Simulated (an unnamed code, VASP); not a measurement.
Cl in VASP and in the unnamed code

```
Cl
1.0
     3.12642    0.00000    0.00000
    -1.56321    2.70755    0.00000
     0.00000    0.00000    3.88745
Cl
2
Cartesian
  0.0000 1.8050 0.9719
  1.5632 0.9025 2.9156
```

Change from the starting cell: volume scaled by 0.8, LAPW.

Alike in both runs: task single point; functional PBEsol; k mesh 15 × 15 × 8; occupations fermi-dirac, width 0.08 eV; no spin polarisation.

|  | VASP | unnamed code |
| --- | --- | --- |
| version | VASP 6.6.1 | unnamed code |
| potentials or method | VASP PAW PBE potentials, release 64 (Cl), cutoff 520 eV | all-electron LAPW, scalar-relativistic |

```tsv
	VASP	unnamed code	unnamed code less VASP
pressure (GPa)	13.5	13.5	+0.07
```

VASP's potentials were made for PBE, not for PBEsol. The unnamed code ran all-electron here, and VASP with PAW potentials.

Time and hardware:

- unnamed code: 13 s of wall time on 1 thread of an Arm Neoverse V1, started by `dft run input.yaml --threads 1 --pin off --max-ram 2048MiB --backend cpu --events-out ev --progress --plain --runs-dir out`.

Each run was timed once on a host shared with other jobs, which can slow it. A time includes anything else that the run computed. The unnamed code was a development build. These times show the scale of the cost.
